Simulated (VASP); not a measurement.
Set up this calculation in VASP 6.6.1, as the native input.

```yaml
Task: single point
Functional: PBE
Potentials_or_basis: VASP PAW PBE potentials, release 64 (Ag, Cl)
Cutoff: 520 eV
k_mesh: 8 × 8 × 8
Occupations: gaussian, width 0.05 eV
Spin: no spin polarisation
Dipole_correction: no
Further_INCAR_settings: ALGO = Normal; EDIFF = 1e-06; NBANDS = 16
```

The structure of AgCl lies in POSCAR:

```
AgCl
1.0
    0.0000000000      2.7731500000      2.7731500000
    2.7731500000      0.0000000000      2.7731500000
    2.7731500000      2.7731500000      0.0000000000
Ag Cl
1 1
Direct
    0.3782972432      0.5405675856      0.4594324144
    0.0000000000      0.0000000000      0.0000000000
```

This cell differs from its parent crystal: atom 1 (Ag) moved by (-0.450, -0.225) A along y and z.

The input as run:

INCAR

```
SYSTEM = AgCl
PREC     = Accurate       ! precision mode
ENCUT    = 520            ! plane-wave cutoff, eV
EDIFF    = 1E-6           ! SCF threshold, eV
ISMEAR   = 0              ! smearing method
SIGMA    = 0.05           ! smearing width, eV
LREAL    = .False.        ! projectors in reciprocal space
LASPH    = .True.         ! aspherical terms in the spheres
NELM     = 80             ! most SCF steps
ALGO     = Normal         ! electronic algorithm
ISIF     = 2              ! what is computed and relaxed
LWAVE    = .False.        ! write WAVECAR
LCHARG   = .True.         ! write CHGCAR
GGA      = PE             ! functional
LELF     = .True.         ! ELF
LVHAR    = .True.       
NBANDS   = 16             ! bands
```

KPOINTS

```
regular mesh
0
Gamma
  8 8 8
  0 0 0
```

Potentials or basis: VASP PAW PBE potentials, release 64 (Ag, Cl).

Launch:

```console
$ cat potpaw_PBE.64/Ag/POTCAR potpaw_PBE.64/Cl/POTCAR > POTCAR
$ mpirun -np 1 vasp_std > vasp.out
```

Results of the run:

```yaml
Pressure: 6.2 GPa
Largest_force: 1.262 eV/Å
Band_gap_on_the_k_mesh: 0.91 eV (least direct gap 1.76 eV)
```

Caveat: the cell differs from its parent crystal (atom 1 (Ag) moved by (-0.450, -0.225) A along y and z); the stress differs along the axes, from 2 to 13 GPa; forces of over 1 eV/Å act on the atoms, so gaps and moduli don't describe the material at rest.

It took 79 s on 1 thread of Intel(R) Xeon(R) Platinum 8259CL CPU @ 2.50GHz (Skylake/Cascade Lake), on a shared host, peak memory 0.24 GiB.
